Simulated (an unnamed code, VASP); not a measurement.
**Y4Zr in VASP and in the unnamed code**

Contents of INCAR:

```
  PREC = Accurate
  ENCUT = 520
  EDIFF = 1E-7
  ISMEAR = -1
  SIGMA = 0.1
  LREAL = False
  LASPH = True
  NELM = 80
  ALGO = Normal
  ISIF = 2
  LWAVE = False
  LCHARG = True
  LDIPOL = True
  IDIPOL = 3
  DIPOL = 0.5 0.5 0.500
  GGA = PE
  LELF = True
  LVHAR = True
  LVACPOTAV = True
  NBANDS = 36
```

The input KPOINTS:

```
Automatic mesh
0
Gamma
  13 13 1
```

Contents of POSCAR:

```
Y4Zr
1.0
    3.6526183111      0.0000000000      0.0000000000
   -1.8263091556      3.1632602477      0.0000000000
    0.0000000000      0.0000000000     27.3984000000
Y Zr
4 1
Direct
    0.0000000000      0.0000000000      0.2940745976
    0.3333333333      0.6666666667      0.3952323815
    0.3333333333      0.6666666667      0.6047675625
    0.0000000000      0.0000000000      0.7059254377
    0.0000000000      0.0000000000      0.5000000204
```

Input for the unnamed code:

```yaml
crystal:
  lattice:
    - [3.6526183111, 0.0, 0.0]
    - [-1.8263091556, 3.1632602477, 0.0]
    - [0.0, 0.0, 27.3984]
  atoms:
    - { symbol: "Y", position: [0.0, 0.0, 0.2940745976] }
    - { symbol: "Y", position: [0.3333333333, 0.6666666667, 0.3952323815] }
    - { symbol: Zr, position: [0.0, 0.0, 0.5000000204] }
    - { symbol: "Y", position: [0.3333333333, 0.6666666667, 0.6047675625] }
    - { symbol: "Y", position: [0.0, 0.0, 0.7059254377] }
kpoints:
  mp_grid: { grid: [13, 13, 1] }
scf:
  occupations: { method: fermi_dirac, width: 0.1 }
hamiltonian:
  xc: pbe
  pseudopotentials: { kind: all_electron, lapw: { basis_error: 0.001 } }
output:
  forces: true
  stress: true
  eigenvalues: true
efield:
  axis: 3
  amplitude: 0
  dipole_correction: true
```

Alike in both runs: task single point; functional PBE; k mesh 13 × 13 × 1; occupations fermi-dirac, width 0.1 eV; no spin polarisation.

|  | VASP | unnamed code |
| --- | --- | --- |
| version | VASP 6.6.1 | unnamed code |
| potentials or method | VASP PAW PBE potentials, release 64 (Y_sv, Zr_sv), cutoff 520 eV | all-electron LAPW, scalar-relativistic |

The unnamed code gave:

```
rms of the force components (eV/Å) : 0.269
```

Problem. Which values does VASP return?

Solution. rms of the force components (eV/Å): 0.267.

The unnamed code ran all-electron here, and VASP with PAW potentials.

Run times:

- unnamed code: 45 s of wall time on 2 threads of an Intel Xeon Platinum 8259CL (Skylake/Cascade Lake), started by `dft run input.yaml --threads 2 --pin off --max-ram 4096MiB --backend cpu --events-out ev --progress --plain --runs-dir out`.

Each run was timed once on a host shared with other jobs, which can slow it. A time includes anything else that the run computed. The unnamed code was a development build.
